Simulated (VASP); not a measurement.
Crystal: CuO.

```xyz
4
Lattice="2.3447 -1.7134 0.0000 2.3447 1.7134 0.0000 -0.8606 0.0000 5.0594" Properties=species:S:1:pos:R:3 pbc="T T T"
Cu    1.1723    0.8457    0.0000
Cu    0.7421   -0.8457    2.5297
O     2.0724   -0.2841    1.2836
O     1.6421    0.2841    3.8133
```

Base run:

| Quantity | Value |
| --- | --- |
| Program | VASP 6.6.1 |
| Functional | PBE |
| Potentials or basis | VASP PAW PBE potentials, release 64 (Cu, O) |
| Cutoff | 520 eV |
| k mesh | 16 × 16 × 8 |
| Occupations | fermi-dirac, width 0.5 eV |
| Spin | no spin polarisation |

Its results: band gap on the k mesh zero (bands 17 and 18 overlap by 0.75 eV); pressure 9.7 GPa; largest force 0.778 eV/Å.

**Question.** The run is repeated on the same cell with these changes: occupations from fermi-dirac, width 0.5 eV to fermi-dirac, width 0.02 eV. What comes out?

**Answer.** Band gap on the k mesh zero (bands 17 and 18 overlap by 0.72 eV); pressure 6.4 GPa; largest force 0.788 eV/Å.

Caveats: the cell stands under pressure; semilocal functionals often make such compounds metallic where correlation or magnetic order opens a gap, which also shifts bond lengths; so wide a smearing shifts energies and pressures (at least some runs).

Of two timed runs behind this (PBE single point; inputs of 4 atoms), the shorter took 5.5 min of wall time and the longer 5.7 min, on one MPI rank of AMD EPYC 9R45 (Zen 5). Launch command: `mpirun -np 1 vasp_std > vasp.out`. The hosts were shared, so the times are rough.
